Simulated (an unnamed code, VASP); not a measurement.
## Ti in VASP and in the unnamed code

```
Ti
1.0
     2.90128    0.00000    0.00000
     0.00000    4.59336    0.00000
     0.00000    0.00000   21.86270
Ti
6
Direct
  0.75000 0.75000 0.36995
  0.25000 0.25000 0.40823
  0.25000 0.75000 0.47904
  0.75000 0.25000 0.52096
  0.75000 0.75000 0.59177
  0.25000 0.25000 0.63005
```

Alike in both runs: functional PBEsol; k mesh 13 × 8 × 1; occupations fermi-dirac, width 0.1 eV; no spin polarisation.

The unnamed code relaxed the structure, and its values are those at the end. VASP's run is a single point on that final structure, the one shown.

```csv
,VASP,unnamed code
version,VASP 6.6.1,unnamed code
potentials or method,"VASP PAW PBE potentials, release 64 (Ti_sv), cutoff 520 eV","all-electron LAPW, scalar-relativistic"
```

```csv
,VASP,unnamed code,unnamed code less VASP
rms of the force components (eV/Å),0.008,0.002,-0.0062
```

VASP's potentials were made for PBE, not for PBEsol. The unnamed code ran all-electron here, and VASP with PAW potentials.

Run times:

|  | VASP | unnamed code |
| --- | --- | --- |
| wall time | not given | 199 s |
| run on | 1 core | 2 threads |
| processor | virtual AMD Turin | Arm Neoverse V2 |
| launch command | `mpirun -np 1 vasp_std > vasp.out` | `dft run input.yaml --threads 2 --pin off --max-ram 4096MiB --backend cpu --events-out ev --progress --plain --runs-dir out` |

Each time is that of a single run on a shared host, so it is rough. The unnamed code's time covers its whole relaxation, of 2 steps. The unnamed code was a development build. These times show the scale of the cost.
